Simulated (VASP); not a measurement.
Input of a VASP 6.6.1 run:

INCAR

```
SYSTEM = B3F2
PREC = Accurate
ENCUT = 520
EDIFF = 1E-6
ISMEAR = 0
SIGMA = 0.1
LREAL = .False.
LASPH = .True.
NELM = 60
ALGO = Normal
ISIF = 2
LWAVE = .False.
LCHARG = .False.
GGA = PE
NBANDS = 20
```

KPOINTS

```
Automatic mesh
0
Gamma
  6 6 6
  0 0 0
```

The input POSCAR:

```
B3F2
1.0
    4.1045302032      0.0000000000      0.0000000000
   -2.0522651016      3.5546274266      0.0000000000
    0.0000000000      0.0000000000      3.2059357681
B F
3 2
Direct
    0.6666666667      0.3333333333      0.2596696783
    0.6666666667      0.3333333333      0.7403303217
    0.0000000000      0.0000000000      0.5000000000
    0.0000000000      0.0000000000      0.0000000000
    0.3333333333      0.6666666667      0.5000000000
```

Potentials or basis: VASP PAW PBE potentials, release 64 (B, F).

The run is started by

```bash
$ cat potpaw_PBE.64/B/POTCAR potpaw_PBE.64/F/POTCAR > POTCAR
$ mpirun -np 1 vasp_std > vasp.out
```

Estimate the band gap on the k mesh.

zero (an odd number of electrons rules out a gap without spin polarisation).

Estimate the pressure.

-0.2 GPa.

Forces on the atoms (eV/Å):
```
B    0.000  0.000  0.027
B    0.000  0.000 -0.027
B    0.000  0.000  0.000
F    0.000  0.000  0.000
F    0.000  0.000  0.000
```

Caveat: an odd number of electrons without spin polarisation forces a metal; a magnetic or distorted state may lie lower.

A run of the PBE single point behind this (5 atoms in its input) took 16 s on one MPI rank of Intel Xeon 8481C. The host was shared with other jobs.
